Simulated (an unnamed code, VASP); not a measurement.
# B10P11 in VASP and in the unnamed code

File INCAR:

```
SYSTEM = B10P11
ALGO = Normal ; EDIFF = 1E-6
ENCUT = 520 ; GGA = PE
ISIF = 2 ; ISMEAR = 0
LASPH = .True. ; LCHARG = .False.
LREAL = Auto ; LWAVE = .False.
NBANDS = 58 ; NELM = 80
PREC = Accurate ; SIGMA = 0.1
```

The input KPOINTS:

```
k-points
0
Gamma
  5 5 5
  0 0 0
```

Contents of POSCAR:

```
B10P11
1.0
    6.5435480000      0.3978050000     -0.2404260000
    0.3968750000      6.3736080000      0.4157200000
   -0.2345500000      0.4131410000      6.7912660000
B P
10 11
Direct
    0.4191180606      0.0810485067      0.3134211128
    0.4521401009      0.0200092008      0.5622368028
    0.4422007032      0.3647872731      0.2814327357
    0.3804255374      0.8565579723      0.7614744543
    0.5358818238      0.4486097663      0.5474393156
    0.4158998392      0.6298882730      0.3607971736
    0.5488790585      0.8322332025      0.2555664394
    0.1340214679      0.7387587031      0.3888959825
    0.2412611361      0.1423771108      0.7129781077
    0.3302478419      0.6703633259      0.5995432931
    0.7479628215      0.0205415983      0.5861982850
    0.1476248103      0.4880330691      0.2383561026
    0.5921209442      0.7605118918      0.9909063890
    0.6018142597      0.4018203337      0.0401451008
    0.8149423059      0.9802224634      0.8967962210
    0.3726521270      0.3895053944      0.7724422011
    0.8156408242      0.4768710355      0.6414276355
    0.1484579697      0.9452447135      0.9233209932
    0.8322762046      0.7556860290      0.4292028153
    0.0267258487      0.2580862908      0.4884820063
    0.1487523758      0.0195381974      0.2384206028
```

Input for the unnamed code:

```yaml
crystal:
  lattice:
    - [6.543548, 0.397805, -0.240426]
    - [0.396875, 6.373608, 0.41572]
    - [-0.23455, 0.413141, 6.791266]
  atoms:
    - { symbol: B, position: [0.4191180606, 0.0810485067, 0.3134211128] }
    - { symbol: B, position: [0.4521401009, 0.0200092008, 0.5622368028] }
    - { symbol: B, position: [0.4422007032, 0.3647872731, 0.2814327357] }
    - { symbol: B, position: [0.3804255374, 0.8565579723, 0.7614744543] }
    - { symbol: B, position: [0.5358818238, 0.4486097663, 0.5474393156] }
    - { symbol: B, position: [0.4158998392, 0.629888273, 0.3607971736] }
    - { symbol: B, position: [0.5488790585, 0.8322332025, 0.2555664394] }
    - { symbol: B, position: [0.1340214679, 0.7387587031, 0.3888959825] }
    - { symbol: B, position: [0.2412611361, 0.1423771108, 0.7129781077] }
    - { symbol: B, position: [0.3302478419, 0.6703633259, 0.5995432931] }
    - { symbol: P, position: [0.7479628215, 0.0205415983, 0.586198285] }
    - { symbol: P, position: [0.1476248103, 0.4880330691, 0.2383561026] }
    - { symbol: P, position: [0.5921209442, 0.7605118918, 0.990906389] }
    - { symbol: P, position: [0.6018142597, 0.4018203337, 0.0401451008] }
    - { symbol: P, position: [0.8149423059, 0.9802224634, 0.896796221] }
    - { symbol: P, position: [0.372652127, 0.3895053944, 0.7724422011] }
    - { symbol: P, position: [0.8156408242, 0.4768710355, 0.6414276355] }
    - { symbol: P, position: [0.1484579697, 0.9452447135, 0.9233209932] }
    - { symbol: P, position: [0.8322762046, 0.755686029, 0.4292028153] }
    - { symbol: P, position: [0.0267258487, 0.2580862908, 0.4884820063] }
    - { symbol: P, position: [0.1487523758, 0.0195381974, 0.2384206028] }
basis:
  ecutwfc: 420
kpoints:
  mp_grid: { grid: [5, 5, 5] }
hamiltonian:
  xc: pbe
scf:
  occupations: { method: gaussian, width: 0.1 }
  n_extra_bands: 10
output:
  forces: true
  stress: true
  eigenvalues: true
  populations: true
  dos:
    method: { smearing: { sigma: 0.1, scheme: gaussian } }
    projected: true
    de: 0.02
  write_density: true
  write_potential: true
  elf: true
  volumetric_format: npy
```

Alike in both runs: task single point; functional PBE; k mesh 5 × 5 × 5; occupations gaussian, width 0.1 eV; no spin polarisation.

```csv
,VASP,unnamed code
version,VASP 6.6.1,unnamed code
potentials or method,"VASP PAW PBE potentials, release 64 (B, P)","scalar-relativistic, plane waves, PAW"
plane-wave cutoff (eV),520,420
valence electrons in the cell,85,85
```

The unnamed code gave:

| Quantity | Value |
| --- | --- |
| gap on the k mesh at the Fermi level (eV) | none |
| rms of the force components (eV/Å) | 0.058 |

**Question.** Estimate VASP's values.

**Answer.** gap on the k mesh at the Fermi level (eV): none; rms of the force components (eV/Å): 0.061.

Atom by atom the forces differ by 0.016 eV/Å (rms over components). A gap of «none» marks a metal or a gap that the smearing closes.

Run times:

|  | VASP | unnamed code |
| --- | --- | --- |
| wall time | not given | 36 s |
| run on | 1 core | 2 threads |
| processor | Intel Xeon 8259CL | Intel Xeon 6975P-C (Granite Rapids) |
| launch command | `mpirun -np 1 vasp_std > vasp.out` | `dft run input.yaml --threads 2 --pin off --max-ram 5120MiB --backend cpu --events-out ev --progress --plain --runs-dir out` |

Each run was timed once on a host shared with other jobs, which can slow it. A run may also have computed things that aren't shown. The unnamed code was a development build. These times show the scale of the cost.
